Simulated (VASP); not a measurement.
# SnO in VASP: a series of runs

SnO is run at these levels: PBE+D3(BJ); tasks: single point.

Program: VASP 6.6.1. These are calculated values, not measurements. Logs are shortened: lines on timing, memory, paths and dates and some standing lists are left out, and cuts for length are marked.

## (1) The cell of the first run

The cell holds a slab with vacuum, 8 atoms: a = 3.940 Å, b = 3.376 Å, c = 22.827 Å, α = 90.00°, β = 90.00°, γ = 90.00°.

## (2) Single point, PBE+D3(BJ) (layers slid over each other, then relaxed in part)

INCAR

```
SYSTEM = SnO
PREC = Accurate
ENCUT = 520
EDIFF = 1E-6
ISMEAR = 0
SIGMA = 0.05
LREAL = .FALSE.
LASPH = .TRUE.
NELM = 120
ALGO = Normal
ISIF = 2
LWAVE = .FALSE.
LCHARG = .FALSE.
LDIPOL = .TRUE.
IDIPOL = 3
DIPOL = 0.5 0.5 0.395
GGA = PE
IVDW = 12
NBANDS = 50
GGA_COMPAT = .FALSE.
NELMDL = -8
```

KPOINTS

```
Automatic mesh
0
G
  7 8 1
  0 0 0
```

POSCAR

```
SnO
1.0
    3.9397257363      0.0000000000      0.0000000000
    0.0000000000      3.3762903393      0.0000000000
    0.0000000000      0.0000000000     22.8268120960
Sn O
4 4
Direct
    0.1289479772      0.2500000000      0.3137456488
    0.6289479772      0.7500000000      0.1971365945
   -0.2460520228      0.1250000000      0.5925753126
    0.2539479772      0.6250000000      0.4760021102
    0.4310520228      0.7500000000      0.2848437521
   -0.0689479772      0.2500000000      0.2260405482
    0.0560520228      0.6250000000      0.5636030017
   -0.4439479772      0.1250000000      0.5049574097
```

Potentials or basis: VASP PAW PBE potentials, release 64 (Sn_d, O).

The run is started by

```
> cat potpaw_PBE.64/Sn_d/POTCAR potpaw_PBE.64/O/POTCAR > POTCAR
> mpirun -np 1 vasp_std > vasp.out
```

OUTCAR:

```text
SYSTEM = SnO
   PREC = Accurate
   ENCUT = 520
   EDIFF = 1E-6
   ISMEAR = 0
   LREAL = .FALSE.
   LASPH = .TRUE.
   NELM = 120
   ISIF = 2
   GGA = PE
   IVDW = 12
   NELMDL = -8
 IVDW          = 12

 ion  position               nearest neighbor table
   1  0.129  0.250  0.314-   6 2.15   5 2.17   5 2.17   2 3.72   2 3.72   2 3.72   2 3.72
   2  0.629  0.750  0.197-   5 2.15   6 2.17   6 2.17   1 3.72   1 3.72   1 3.72   1 3.72
   3  0.754  0.125  0.593-   8 2.15   7 2.17   7 2.17   4 3.72   4 3.72   4 3.72   4 3.72
   4  0.254  0.625  0.476-   7 2.15   8 2.17   8 2.17   3 3.72   3 3.72   3 3.72   3 3.72
   5  0.431  0.750  0.285-   2 2.15   1 2.17   1 2.17
   6  0.931  0.250  0.226-   1 2.15   2 2.17   2 2.17
   7  0.056  0.625  0.564-   4 2.15   3 2.17   3 2.17
   8  0.556  0.125  0.505-   3 2.15   4 2.17   4 2.17

  LATTYP: Found a simple orthorhombic cell.
 ALAT       =     3.3762903393
 B/A-ratio  =     1.1668800193
 C/A-ratio  =     6.7609150286

  Lattice vectors:

 A1 = (   0.0000000000,  -3.3762903393,   0.0000000000)
 A2 = (   3.9397257363,   0.0000000000,   0.0000000000)
 A3 = (   0.0000000000,   0.0000000000,  22.8268120960)

Analysis of symmetry for initial positions (statically):
=====================================================================
 Subroutine PRICEL returns:
 Original cell was already a primitive cell.

 Routine SETGRP: Setting up the symmetry group for a
 simple orthorhombic supercell.

 Subroutine GETGRP returns: Found  1 space group operations
 (whereof  1 operations were pure point group operations)
 out of a pool of  8 trial point group operations.

The static configuration has the point symmetry C_1 .

Analysis of symmetry for dynamics (positions and initial velocities):
=====================================================================
 Subroutine PRICEL returns:
 Original cell was already a primitive cell.

 Routine SETGRP: Setting up the symmetry group for a
 simple orthorhombic supercell.

 Subroutine GETGRP returns: Found  1 space group operations
 (whereof  1 operations were pure point group operations)
 out of a pool of  8 trial point group operations.

The dynamic configuration has the point symmetry C_1 .

 Subroutine INISYM returns: Found  1 space group operations
 (whereof  1 operations are pure point group operations),
 and found     1 'primitive' translations

----------------------------------------------------------------------------------------

                                     Primitive cell

  volume of cell :     303.6344

  direct lattice vectors                    reciprocal lattice vectors
     3.939725736  0.000000000  0.000000000     0.253824775  0.000000000  0.000000000
     0.000000000  3.376290339  0.000000000     0.000000000  0.296183059  0.000000000
     0.000000000  0.000000000 22.826812096     0.000000000  0.000000000  0.043808132

  length of vectors
     3.939725736  3.376290339 22.826812096     0.253824775  0.296183059  0.043808132

  position of ions in fractional coordinates (direct lattice)
     0.128947977  0.250000000  0.313745649
     0.628947977  0.750000000  0.197136595
     0.753947977  0.125000000  0.592575313
     0.253947977  0.625000000  0.476002110
     0.431052023  0.750000000  0.284843752
     0.931052023  0.250000000  0.226040548
     0.056052023  0.625000000  0.563603002
     0.556052023  0.125000000  0.504957410

  ion indices of the primitive-cell ions
   primitive index   ion index
                 1           1
                 2           2
                 3           3
                 4           4
                 5           5
                 6           6
                 7           7
                 8           8

----------------------------------------------------------------------------------------

 KPOINTS: Automatic mesh

Automatic generation of k-mesh.
 Grid dimensions read from file:
 generate k-points for:    7    8    1

 Generating k-lattice:

  Cartesian coordinates                     Fractional coordinates (reciprocal lattice)
     0.036260682  0.000000000  0.000000000     0.142857143  0.000000000  0.000000000
     0.000000000  0.037022882  0.000000000     0.000000000  0.125000000  0.000000000
     0.000000000  0.000000000  0.043808132     0.000000000  0.000000000  1.000000000

  Length of vectors
     0.036260682  0.037022882  0.043808132

  Shift w.r.t. Gamma in fractional coordinates (k-lattice)
     0.000000000  0.000000000  0.000000000

 Subroutine IBZKPT returns following result:
 ===========================================

 Found     29 irreducible k-points:

 Following reciprocal coordinates:
            Coordinates               Weight
  0.000000  0.000000  0.000000      1.000000
  0.142857  0.000000  0.000000      2.000000
  0.285714  0.000000  0.000000      2.000000
  0.428571  0.000000  0.000000      2.000000
  0.000000  0.125000  0.000000      2.000000
  0.142857  0.125000  0.000000      2.000000
[... 16 lines left out ...]
 -0.285714  0.375000  0.000000      2.000000
  0.428571  0.375000  0.000000      2.000000
 [... further k-points ...]
   k-points           NKPTS =     29   k-points in BZ     NKDIM =     29   number of bands    NBANDS=     50
   number of dos      NEDOS =    301   number of ions     NIONS =      8
   total plane-waves  NPLWV = 151200
   dimension x,y,z NGX =    30 NGY =   28 NGZ =  180
   dimension x,y,z NGXF=    60 NGYF=   56 NGZF=  360
   ions per type =               4   4
   NGX,Y,Z   is equivalent  to a cutoff of  12.66, 13.79, 13.11 a.u.
   NGXF,Y,Z  is equivalent  to a cutoff of  25.32, 27.57, 26.22 a.u.
 SYSTEM =  SnO
   PREC   = accura    normal or accurate (medium, high low for compatibility)
   ISTART =      0    job   : 0-new  1-cont  2-samecut
   ICHARG =      2    charge: 1-file 2-atom 10-const
   ISPIN  =      1    spin polarized calculation?
   LNONCOLLINEAR =      F non collinear calculations
   LSORBIT =      F    spin-orbit coupling
   LASPH  =      T    aspherical Exc in radial PAW
   ENCUT  =  520.0 eV  38.22 Ry    6.18 a.u.   7.33  6.28 42.44*2*pi/ulx,y,z
   NELM   =    120;   NELMIN=  2; NELMDL= -8     # of ELM steps
   EDIFF  = 0.1E-05   stopping-criterion for ELM
   LREAL  =      F    real-space projection
   EDIFFG = 0.1E-04   stopping-criterion for IOM
   NSW    =      0    number of steps for IOM
   IBRION =     -1    ionic relax: 0-MD 1-quasi-New 2-CG
   NFREE  =      0    steps in history (QN), initial steepest desc. (CG)
   ISIF   =      2    stress and relaxation
   ISYM   =      2    0-nonsym 1-usesym 2-fastsym
   POTIM  = 0.5000    time-step for ionic-motion
   TEBEG  =    0.0;   TEEND  =   0.0 temperature during run
   PSTRESS=    0.0 pullay stress
   NELECT =      80.0000    total number of electrons
   NUPDOWN=      -1.0000    fix difference up-down
   EMIN   =  10.00;   EMAX   =-10.00  energy-range for DOS
   EFERMI =   0.00;   METHOD = LEGACY
   ISMEAR =     0;   SIGMA  =   0.05  broadening in eV -4-tet -1-fermi 0-gaus
   EFERMI_NEDOS =   21; number of points for ismear=-14 and -15
   IALGO  =     38    algorithm
   IMIX   =      4    mixing-type and parameters
     AMIX     =   0.40;   BMIX     =  1.00
     AMIX_MAG =   1.60;   BMIX_MAG =  1.00
  volume/ion in A,a.u.               =      37.95       256.13
  Fermi-wavevector in a.u.,A,eV,Ry     =   1.049513  1.983292 14.986511  1.101477
  Thomas-Fermi vector in A             =   2.184479
   LORBIT       =      0    0 simple, 1 ext, 2 COOP (PROOUT), +10 PAW based schemes
   GGA     = PE    functional components
   LHFCALC =     F    Hartree Fock is set to
   AEXX    =    0.0000 exact exchange contribution
   IVDW    =    12    specifies the selected vdW correction
   LEPSILON=     F    determine dielectric tensor
   LRPA    =     F    only Hartree local field effects (RPA)
 non-spin polarized calculation
 Gauss-broadening in eV      SIGMA  =   0.05
  energy-cutoff  :      520.00
  volume of cell :      303.63
 maximum number of plane-waves:      8229
 NGX is ok and might be reduce to    30
   NGX = 15   NGY = 13   NGZ = 85

 number of electron      80.0000009 magnetization

 dipolmoment           0.000000      0.000000     -0.005385 electrons x Angstroem

 Free energy of the ion-electron system (eV)
  ---------------------------------------------------
  ext. energy  EPLUGINS =         0.00000000
  ---------------------------------------------------
  free energy    TOTEN  =       -44.74792963 eV

  energy without entropy =      -44.74792963  energy(sigma->0) =      -44.74792963

 E-fermi :   0.1322     XC(G=0):  -5.5294

 val. band max:       -0.0880904743   @ k =   0.2857   0.3750   0.0000
 cond. band min:       1.9097957345   @ k =   0.4286   0.0000   0.0000
 fundamental gap:      1.9978862088
 Fermi energy:         0.1322137606

 k-point     1 :       0.0000    0.0000    0.0000
  band No.  band energies     occupation
      1     -20.8657      2.00000
      2     -20.7921      2.00000
      3     -20.5562      2.00000
      4     -20.4916      2.00000
      5     -20.4833      2.00000
      6     -20.4533      2.00000
[... 42 lines left out ...]
     49       6.0099      0.00000
     50       6.5429      0.00000

 k-point     2 :       0.1429    0.0000    0.0000
  band No.  band energies     occupation
      1     -20.8551      2.00000
      2     -20.7814      2.00000
      3     -20.5723      2.00000
      4     -20.4994      2.00000
      5     -20.4851      2.00000
      6     -20.4544      2.00000
[... 42 lines left out ...]
     49       6.1437      0.00000
     50       6.6647      0.00000

 k-point     3 :       0.2857    0.0000    0.0000
  band No.  band energies     occupation
      1     -20.8229      2.00000
      2     -20.7493      2.00000
      3     -20.6248      2.00000
      4     -20.5519      2.00000
      5     -20.4702      2.00000
      6     -20.4567      2.00000
[... 1102 lines left out ...]
     49       5.9447      0.00000
     50       6.2935      0.00000

 k-point    24 :       0.4286    0.3750    0.0000
  band No.  band energies     occupation
      1     -20.8499      2.00000
      2     -20.8290      2.00000
      3     -20.7768      2.00000
      4     -20.7536      2.00000
      5     -20.4608      2.00000
      6     -20.4582      2.00000
[... 42 lines left out ...]
     49       6.2764      0.00000
     50       6.5553      0.00000

 [... further k-points ...]

------------------------ aborting loop because EDIFF is reached ----------------------------------------

 vacuum level on the upper side and lower side of the slab       (xc-potential included)        -0.162        -0.085

 Edisp (eV)   -1.36345

 E8    (eV) :    -0.6055

  FORCE on cell =-STRESS in cart. coord.  units (eV):
  Direction    XX          YY          ZZ          XY          YZ          ZX
  --------------------------------------------------------------------------------------
  -------------------------------------------------------------------------------------
  Total       0.11156     0.27480     0.26800     0.03311     0.24647     0.15653
  in kB       0.58868     1.45003     1.41416     0.17473     1.30052     0.82596
  external pressure =        1.15 kB  Pullay stress =        0.00 kB

 VOLUME and BASIS-vectors are now :
 -----------------------------------------------------------------------------
  energy-cutoff  :      520.00
  volume of cell :      303.63
      direct lattice vectors                 reciprocal lattice vectors
     3.939725736  0.000000000  0.000000000     0.253824775  0.000000000  0.000000000
     0.000000000  3.376290339  0.000000000     0.000000000  0.296183059  0.000000000
     0.000000000  0.000000000 22.826812096     0.000000000  0.000000000  0.043808132

 POSITION                                       TOTAL-FORCE (eV/Angst)
 -----------------------------------------------------------------------------------
      0.50802      0.84407      7.16181        -0.098383     -0.039533      0.080892
      2.47788      2.53222      4.50000        -0.048673     -0.003587     -0.080539
      2.97035      0.42204     13.52661        -0.045790      0.003947      0.080731
      1.00049      2.11018     10.86561        -0.025271      0.036396     -0.079701
      1.69823      2.53222      6.50207         0.060683     -0.023117     -0.000180
      3.66809      0.84407      5.15979         0.043712      0.006659      0.000685
      0.22083      2.11018     12.86526         0.035131     -0.006654     -0.001431
      2.19069      0.42204     11.52657         0.078591      0.025889     -0.000458
 -----------------------------------------------------------------------------------
    total drift:                                0.000142      0.000008      0.000141

  FREE ENERGIE OF THE ION-ELECTRON SYSTEM (eV)
  ---------------------------------------------------
  free  energy   TOTEN  =       -46.1113749022 eV

  energy  without entropy=      -46.1113749022  energy(sigma->0) =      -46.11137490

 vacuum level on the upper side and lower side of the slab         4.978         5.057
```

Run time: 29 min. Hardware: 1 thread of Intel Xeon 8259CL, shared host; peak memory 0.57 GiB.

What came out:

| Property | Result |
| --- | --- |
| Free energy | -46.1114 eV |
| Largest force | 0.133 eV/Å |
| Band gap on the k mesh | 2.00 eV (least direct gap 2.34 eV) |
| Dispersion energy per atom | -0.170 eV |

Forces on the atoms (eV/Å):
```
Sn  -0.098 -0.040  0.081
Sn  -0.049 -0.004 -0.081
Sn  -0.046  0.004  0.081
Sn  -0.025  0.036 -0.080
O    0.061 -0.023  0.000
O    0.044  0.007  0.001
O    0.035 -0.007 -0.001
O    0.079  0.026  0.000
```

Caveat: the cell differs from its parent crystal (layers slid over each other, then relaxed in part); spin-orbit coupling is left out, which moves the levels of the heavy elements.

## (3) Single point, PBE+D3(BJ) (layers slid over each other, then relaxed in part)

INCAR

```
SYSTEM = SnO
ALGO = Normal
DIPOL = 0.5 0.5 0.389
EDIFF = 1E-6
ENCUT = 520
GGA = PE
GGA_COMPAT = .False.
IDIPOL = 3
ISIF = 2
ISMEAR = 0
IVDW = 12
LASPH = .True.
LCHARG = .False.
LDIPOL = .True.
LREAL = .False.
LWAVE = .False.
NBANDS = 50
NELM = 120
NELMDL = -8
PREC = Accurate
SIGMA = 0.05
```

KPOINTS

```
k-points
0
Gamma
  7 8 1
  0 0 0
```

POSCAR

```
SnO
1.0
    3.9397257363      0.0000000000      0.0000000000
    0.0000000000      3.3762903393      0.0000000000
    0.0000000000      0.0000000000     22.8268120960
Sn O
4 4
Direct
    0.1289479772      0.2500000000      0.3137312860
    0.6289479772      0.7500000000      0.1971365945
    0.0039479772     -0.1250000000      0.5801144503
    0.5039479772      0.3750000000      0.4635626141
    0.4310520228      0.7500000000      0.2850869802
   -0.0689479772      0.2500000000      0.2258090865
    0.3060520228      0.3750000000      0.5511724778
   -0.1939479772     -0.1250000000      0.4924753275
```

Potentials or basis: VASP PAW PBE potentials, release 64 (Sn_d, O).

The run is started by

```
> cat potpaw_PBE.64/Sn_d/POTCAR potpaw_PBE.64/O/POTCAR > POTCAR
> mpirun -np 1 vasp_std > vasp.out
```

It took 27 min on 1 thread of Intel Xeon 8259CL, shared host; peak memory 0.59 GiB.

It converged, with:

```yaml
Free_energy: -46.1479 eV
Largest_force: 0.202 eV/Å
Band_gap_on_the_k_mesh: 1.60 eV
Dispersion_energy_per_atom: -0.175 eV
```

Forces on the atoms (eV/Å):
```
Sn  -0.182 -0.036  0.081
Sn  -0.056 -0.005 -0.080
Sn  -0.047  0.005  0.080
Sn   0.061  0.030 -0.080
O    0.056 -0.011  0.000
O    0.046  0.011  0.000
O    0.027 -0.010 -0.001
O    0.094  0.016 -0.001
```

Levels at points of the mesh, in eV from the valence-band top:
```
           k point  band 38  band 39  band 40  band 41  band 42  band 43
(0.00, 0.00, 0.00)    -1.81    -1.04    -0.30     2.98     3.10     3.19
(0.00, 0.50, 0.00)    -0.86    -0.70     0.00     1.60     2.07     2.23
```

Caveat: the cell differs from its parent crystal (layers slid over each other, then relaxed in part); spin-orbit coupling is left out, which moves the levels of the heavy elements.
